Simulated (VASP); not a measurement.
# GaWSe2N (an interface model) in VASP: single point with PBEsol+D4

Aim: the single point of GaWSe2N (an interface model) with PBEsol+D4.

All numbers are computed with VASP 6.6.1; they aren't measurements. Logs are shortened: lines on timing, memory, paths and dates and some standing lists are left out, and cuts for length are marked.

**1. The cell of the first run**

The cell holds layers of an interface, 5 atoms: a = 3.214 Å, b = 3.214 Å, c = 21.560 Å, α = 90.00°, β = 90.00°, γ = 120.00°.

**2. Single point, PBEsol+D4**

Contents of INCAR:

```
PREC = Accurate ; ENCUT = 520
EDIFF = 1E-6 ; ISMEAR = 0
SIGMA = 0.04 ; LREAL = False
LASPH = True ; NELM = 120
ALGO = Normal ; ISIF = 2
LWAVE = False ; LCHARG = False
LDIPOL = True ; IDIPOL = 3
DIPOL = 0.5 0.5 0.516 ; GGA = PS
IVDW = 13 ; NBANDS = 30
GGA_COMPAT = False ; NELMDL = -8
```

Contents of KPOINTS:

```
regular mesh
0
Gamma
  12 12 1
```

Contents of POSCAR:

```
GaWSe2N
1.0
    3.2137712531      0.0000000000      0.0000000000
   -1.6068856266      2.7832075471      0.0000000000
    0.0000000000      0.0000000000     21.5600000000
Se W Ga N
2 1 1 1
Direct
    0.6666666667      0.3333333333      0.3496419452
    0.6666666667      0.3333333333      0.5065559274
    0.3333333333      0.6666666667      0.4281422128
    0.3333333333      0.6666666667      0.6481359955
    0.0000000000      0.0000000000      0.6491565721
```

Potentials or basis: VASP PAW PBE potentials, release 64 (Se, W_sv, Ga_d, N).

Command:

```bash
$ cat potpaw_PBE.64/Se/POTCAR potpaw_PBE.64/W_sv/POTCAR potpaw_PBE.64/Ga_d/POTCAR potpaw_PBE.64/N/POTCAR > POTCAR
$ mpirun -np 1 vasp_std > vasp.out
```

OUTCAR:

```text
PREC = Accurate
   ENCUT = 520
   EDIFF = 1E-6
   ISMEAR = 0
   LREAL = False
   LASPH = True
   NELM = 120
   ISIF = 2
   GGA = PS
   IVDW = 13
   NELMDL = -8

 ion  position               nearest neighbor table
   1  0.667  0.333  0.350-   3 2.51   3 2.51   3 2.51
   2  0.667  0.333  0.507-   3 2.51   3 2.51   3 2.51
   3  0.333  0.667  0.428-   2 2.51   2 2.51   2 2.51   1 2.51   1 2.51   1 2.51
   4  0.333  0.667  0.648-   5 1.86   5 1.86   5 1.86
   5  0.000  0.000  0.649-   4 1.86   4 1.86   4 1.86

  LATTYP: Found a hexagonal cell.
 ALAT       =     3.2137712531
 C/A-ratio  =     6.7086293025

  Lattice vectors:

 A1 = (   3.2137712531,   0.0000000000,   0.0000000000)
 A2 = (  -1.6068856266,   2.7832075471,   0.0000000000)
 A3 = (   0.0000000000,   0.0000000000,  21.5600000000)

Analysis of symmetry for initial positions (statically):
=====================================================================
 Subroutine PRICEL returns:
 Original cell was already a primitive cell.

 Routine SETGRP: Setting up the symmetry group for a
 hexagonal supercell.

 Subroutine GETGRP returns: Found  6 space group operations
 (whereof  6 operations were pure point group operations)
 out of a pool of 24 trial point group operations.

The static configuration has the point symmetry C_3v.

Analysis of symmetry for dynamics (positions and initial velocities):
=====================================================================
 Subroutine PRICEL returns:
 Original cell was already a primitive cell.

 Routine SETGRP: Setting up the symmetry group for a
 hexagonal supercell.

 Subroutine GETGRP returns: Found  6 space group operations
 (whereof  6 operations were pure point group operations)
 out of a pool of 24 trial point group operations.

The dynamic configuration has the point symmetry C_3v.

 Subroutine INISYM returns: Found  6 space group operations
 (whereof  6 operations are pure point group operations),
 and found     1 'primitive' translations

----------------------------------------------------------------------------------------

                                     Primitive cell

  volume of cell :     192.8454

  direct lattice vectors                    reciprocal lattice vectors
     3.213771253  0.000000000  0.000000000     0.311160914  0.179648837  0.000000000
    -1.606885627  2.783207547  0.000000000     0.000000000  0.359297675  0.000000000
     0.000000000  0.000000000 21.560000000     0.000000000  0.000000000  0.046382189

  length of vectors
     3.213771253  3.213771253 21.560000000     0.359297675  0.359297675  0.046382189

  position of ions in fractional coordinates (direct lattice)
     0.666666667  0.333333333  0.349641945
     0.666666667  0.333333333  0.506555927
     0.333333333  0.666666667  0.428142213
     0.333333333  0.666666667  0.648135995
     0.000000000  0.000000000  0.649156572

  ion indices of the primitive-cell ions
   primitive index   ion index
                 1           1
                 2           2
                 3           3
                 4           4
                 5           5

----------------------------------------------------------------------------------------

 KPOINTS: regular mesh

Automatic generation of k-mesh.
 Grid dimensions read from file:
 generate k-points for:   12   12    1

 Generating k-lattice:

  Cartesian coordinates                     Fractional coordinates (reciprocal lattice)
     0.025930076  0.014970736  0.000000000     0.083333333  0.000000000  0.000000000
     0.000000000  0.029941473  0.000000000     0.000000000  0.083333333  0.000000000
     0.000000000  0.000000000  0.046382189     0.000000000  0.000000000  1.000000000

  Length of vectors
     0.029941473  0.029941473  0.046382189

  Shift w.r.t. Gamma in fractional coordinates (k-lattice)
     0.000000000  0.000000000  0.000000000

 Subroutine IBZKPT returns following result:
 ===========================================

 Found     19 irreducible k-points:

 Following reciprocal coordinates:
            Coordinates               Weight
  0.000000  0.000000  0.000000      1.000000
  0.083333 -0.000000  0.000000      6.000000
  0.166667 -0.000000  0.000000      6.000000
  0.250000 -0.000000  0.000000      6.000000
  0.333333 -0.000000  0.000000      6.000000
  0.416667 -0.000000  0.000000      6.000000
[... 11 lines left out ...]
  0.333333  0.250000  0.000000     12.000000
  0.333333  0.333333  0.000000      2.000000
   k-points           NKPTS =     19   k-points in BZ     NKDIM =     19   number of bands    NBANDS=     30
   number of dos      NEDOS =    301   number of ions     NIONS =      5
   total plane-waves  NPLWV =  92160
   dimension x,y,z NGX =    24 NGY =   24 NGZ =  160
   dimension x,y,z NGXF=    48 NGYF=   48 NGZF=  320
   ions per type =               2   1   1   1
   NGX,Y,Z   is equivalent  to a cutoff of  12.42, 12.42, 12.34 a.u.
   NGXF,Y,Z  is equivalent  to a cutoff of  24.83, 24.83, 24.67 a.u.
 SYSTEM =  unknown system
   PREC   = accura    normal or accurate (medium, high low for compatibility)
   ISTART =      0    job   : 0-new  1-cont  2-samecut
   ICHARG =      2    charge: 1-file 2-atom 10-const
   ISPIN  =      1    spin polarized calculation?
   LNONCOLLINEAR =      F non collinear calculations
   LSORBIT =      F    spin-orbit coupling
   LASPH  =      T    aspherical Exc in radial PAW
   ENCUT  =  520.0 eV  38.22 Ry    6.18 a.u.   5.98  5.98 40.09*2*pi/ulx,y,z
   NELM   =    120;   NELMIN=  2; NELMDL= -8     # of ELM steps
   EDIFF  = 0.1E-05   stopping-criterion for ELM
   LREAL  =      F    real-space projection
   EDIFFG = 0.1E-04   stopping-criterion for IOM
   NSW    =      0    number of steps for IOM
   IBRION =     -1    ionic relax: 0-MD 1-quasi-New 2-CG
   NFREE  =      0    steps in history (QN), initial steepest desc. (CG)
   ISIF   =      2    stress and relaxation
   ISYM   =      2    0-nonsym 1-usesym 2-fastsym
   POTIM  = 0.5000    time-step for ionic-motion
   TEBEG  =    0.0;   TEEND  =   0.0 temperature during run
   PSTRESS=    0.0 pullay stress
   NELECT =      44.0000    total number of electrons
   NUPDOWN=      -1.0000    fix difference up-down
   EMIN   =  10.00;   EMAX   =-10.00  energy-range for DOS
   EFERMI =   0.00;   METHOD = LEGACY
   ISMEAR =     0;   SIGMA  =   0.04  broadening in eV -4-tet -1-fermi 0-gaus
   EFERMI_NEDOS =   21; number of points for ismear=-14 and -15
   IALGO  =     38    algorithm
   IMIX   =      4    mixing-type and parameters
     AMIX     =   0.40;   BMIX     =  1.00
     AMIX_MAG =   1.60;   BMIX_MAG =  1.00
  volume/ion in A,a.u.               =      38.57       260.28
  Fermi-wavevector in a.u.,A,eV,Ry     =   1.000359  1.890405 13.615601  1.000718
  Thomas-Fermi vector in A             =   2.132710
   LORBIT       =      0    0 simple, 1 ext, 2 COOP (PROOUT), +10 PAW based schemes
   GGA     = PS    functional components
   LHFCALC =     F    Hartree Fock is set to
   AEXX    =    0.0000 exact exchange contribution
   IVDW    =    13    specifies the selected vdW correction
   LEPSILON=     F    determine dielectric tensor
   LRPA    =     F    only Hartree local field effects (RPA)
 non-spin polarized calculation
 Gauss-broadening in eV      SIGMA  =   0.04
  energy-cutoff  :      520.00
  volume of cell :      192.85
 maximum number of plane-waves:      5280
 NGX is ok and might be reduce to    24
   NGX = 11   NGY = 11   NGZ = 81

 dipolmoment           0.000000      0.000000      0.003255 electrons x Angstroem

 number of electron      43.9999985 magnetization

 dipolmoment           0.000000      0.000000     -0.005544 electrons x Angstroem

 Free energy of the ion-electron system (eV)
  ---------------------------------------------------
  ext. energy  EPLUGINS =         0.00000000
  ---------------------------------------------------
  free energy    TOTEN  =       -35.48495683 eV

  energy without entropy =      -35.48495683  energy(sigma->0) =      -35.48495683

 E-fermi :   0.0095     XC(G=0):  -5.3739

 val. band max:       -0.3248798462   @ k =   0.3333   0.3333   0.0000
 cond. band min:       1.2630268748   @ k =   0.1667   0.1667   0.0000
 fundamental gap:      1.5879067210
 Fermi energy:         0.0095399594

 k-point     1 :       0.0000    0.0000    0.0000
  band No.  band energies     occupation
      1     -74.2467      2.00000
      2     -38.5603      2.00000
      3     -38.3446      2.00000
      4     -38.3446      2.00000
      5     -16.1589      2.00000
      6     -15.4784      2.00000
[... 22 lines left out ...]
     29       4.3015      0.00000
     30       5.1625      0.00000

 k-point     2 :       0.0833   -0.0000    0.0000
  band No.  band energies     occupation
      1     -74.2457      2.00000
      2     -38.5563      2.00000
      3     -38.3651      2.00000
      4     -38.3493      2.00000
      5     -16.1038      2.00000
      6     -15.3639      2.00000
[... 22 lines left out ...]
     29       4.4781      0.00000
     30       5.4817      0.00000

 k-point     3 :       0.1667   -0.0000    0.0000
  band No.  band energies     occupation
      1     -74.2430      2.00000
      2     -38.5455      2.00000
      3     -38.4210      2.00000
      4     -38.3624      2.00000
      5     -15.9579      2.00000
      6     -15.0340      2.00000
[... 22 lines left out ...]
     29       4.8669      0.00000
     30       5.8120      0.00000

 k-point     4 :       0.2500   -0.0000    0.0000
  band No.  band energies     occupation
      1     -74.2393      2.00000
      2     -38.5307      2.00000
      3     -38.4964      2.00000
      4     -38.3801      2.00000
      5     -15.7750      2.00000
      6     -14.5330      2.00000
[... 451 lines left out ...]
     29       6.3694      0.00000
     30       7.1855      0.00000

 k-point    18 :       0.3333    0.2500    0.0000
  band No.  band energies     occupation
      1     -74.2307      2.00000
      2     -38.5925      2.00000
      3     -38.5026      2.00000
      4     -38.4956      2.00000
      5     -15.4278      2.00000
      6     -14.2075      2.00000
[... 22 lines left out ...]
     29       6.3447      0.00000
     30       6.9739      0.00000

 k-point    19 :       0.3333    0.3333    0.0000
  band No.  band energies     occupation
      1     -74.2302      2.00000
      2     -38.5683      2.00000
      3     -38.5393      2.00000
      4     -38.4936      2.00000
      5     -15.4083      2.00000
      6     -14.2101      2.00000
[... 22 lines left out ...]
     29       6.3466      0.00000
     30       6.6693      0.00000

------------------------ aborting loop because EDIFF is reached ----------------------------------------

 vacuum level on the upper side and lower side of the slab       (xc-potential included)        -0.059         0.043

  DFT-D4 for vdW energy calculation

  Edisp (eV):   -0.99332

  FORCE on cell =-STRESS in cart. coord.  units (eV):
  Direction    XX          YY          ZZ          XY          YZ          ZX
  --------------------------------------------------------------------------------------
  -------------------------------------------------------------------------------------
  Total      -0.12714    -0.12714     0.19457     0.00000     0.00000    -0.00000
  in kB      -1.05631    -1.05631     1.61654     0.00000     0.00000    -0.00000
  external pressure =       -0.17 kB  Pullay stress =        0.00 kB

 VOLUME and BASIS-vectors are now :
 -----------------------------------------------------------------------------
  energy-cutoff  :      520.00
  volume of cell :      192.85
      direct lattice vectors                 reciprocal lattice vectors
     3.213771253  0.000000000  0.000000000     0.311160914  0.179648837  0.000000000
    -1.606885627  2.783207547  0.000000000     0.000000000  0.359297675  0.000000000
     0.000000000  0.000000000 21.560000000     0.000000000  0.000000000  0.046382189

 POSITION                                       TOTAL-FORCE (eV/Angst)
 -----------------------------------------------------------------------------------
      1.60689      0.92774      7.53828         0.000000      0.000000     -0.062508
      1.60689      0.92774     10.92135        -0.000000      0.000000      0.062287
     -0.00000      1.85547      9.23075        -0.000000      0.000000     -0.001818
     -0.00000      1.85547     13.97381         0.000000     -0.000000      0.002229
      0.00000      0.00000     13.99582        -0.000000      0.000000     -0.000190
 -----------------------------------------------------------------------------------
    total drift:                               -0.000005      0.000004     -0.000569

  FREE ENERGIE OF THE ION-ELECTRON SYSTEM (eV)
  ---------------------------------------------------
  free  energy   TOTEN  =       -36.4782812925 eV

  energy  without entropy=      -36.4782812925  energy(sigma->0) =      -36.47828129

 vacuum level on the upper side and lower side of the slab         4.598         4.706
```

It took 3 min on 1 thread of AMD EPYC 7R43 (Zen 3), shared host; peak memory 0.34 GiB.

What came out:

```yaml
Free_energy: -36.4783 eV
Largest_force: 0.063 eV/Å
Band_gap_on_the_k_mesh: 1.59 eV (least direct gap 1.88 eV)
Dispersion_energy_per_atom: -0.199 eV
```

Forces on the atoms (eV/Å):
```
Se   0.000  0.000 -0.063
Se   0.000  0.000  0.062
W    0.000  0.000 -0.002
Ga   0.000  0.000  0.002
N    0.000  0.000  0.000
```

Caveat: the PAW data sets were made with another functional, which shifts forces and pressure a little; spin-orbit coupling is left out, which moves the levels of the heavy elements.
